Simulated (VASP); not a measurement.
A run of VASP 6.6.1:

Contents of INCAR:

```
SYSTEM = Si8BO16
ALGO = Normal ; EDIFF = 1E-6
ENCUT = 520 ; GGA = PE
GGA_COMPAT = .False. ; ISIF = 2
ISMEAR = -1 ; ISPIN = 2
LASPH = .True. ; LCHARG = .False.
LORBIT = 11 ; LREAL = .False.
LWAVE = .False. ; MAGMOM = 0 0 0 0 0 0 0 0 0 0 0 0 0 0 0 0 0 0 0 0 0 0 0 0 1
NBANDS = 88 ; NELM = 200
PREC = Accurate ; SIGMA = 0.02
```

KPOINTS

```
k-points
0
Gamma
  1 1 1
  0 0 0
```

Contents of POSCAR:

```
Si8BO16
1.0
   -3.0730090000      3.5375600000      6.0459070000
    3.3790160000     -3.2603180000      6.0459070000
    3.2383750000      6.7978770000      0.0000000000
Si O B
8 16 1
Direct
    0.3501284787      0.4430692995      0.1121888954
    0.3455106367      0.0785117639      0.0248472736
    0.6983050271      0.1950100703      0.0544580184
    0.9544570308      0.2231330314      0.3072482225
    0.8464776687      1.0299488129      0.5965090442
    0.7639823086      0.6132800278      0.5137272502
    0.1138079317      0.6649503257      0.5491195456
    0.3643082181      0.6863529978      0.8171767234
    0.3188743409      0.6155594835     -0.0051512331
    0.5159310324      0.0924474954      0.1161938132
    0.5684475459      0.4041774051      0.1061404272
    0.8027866365      0.1710788232      0.2098251370
    0.1713527249      0.0791969445      0.2142928856
    0.8954982290      0.4521076802      0.3074983694
    0.2773100546      0.2797279547      0.0029863925
    0.2185763609      0.5074354683      0.3396316232
    0.8877972572      0.1990537315      0.5291861560
   -0.0888867218      0.6209160765      0.6421013461
    0.0492702514      0.8578393022      0.5067217967
    0.2072243500      0.6390837391      0.7199376579
    0.5982314874      0.5757693697      0.6699461404
    0.3339199448      0.9116169118      0.8705510834
    0.6551810571      1.0029655205      0.5797169086
    0.7845946176      0.0811646473      0.8331677706
    0.6294191375     -0.1533119132      0.4637986898
```

Potentials or basis: VASP PAW PBE potentials, release 64 (Si, O, B).

Launch:

```console
$ cat potpaw_PBE.64/Si/POTCAR potpaw_PBE.64/O/POTCAR potpaw_PBE.64/B/POTCAR > POTCAR
$ mpirun -np 1 vasp_gam > vasp.out
```

Hardware: 1 thread of Intel Xeon 8481C, with other jobs on the host.

Problem. Estimate the wall time of this run.

Solution. It took 2.6 min on 1 thread of Intel Xeon 8481C, with other jobs on the host, peak memory 0.61 GiB. Counts: scf iterations 18, k points 1.
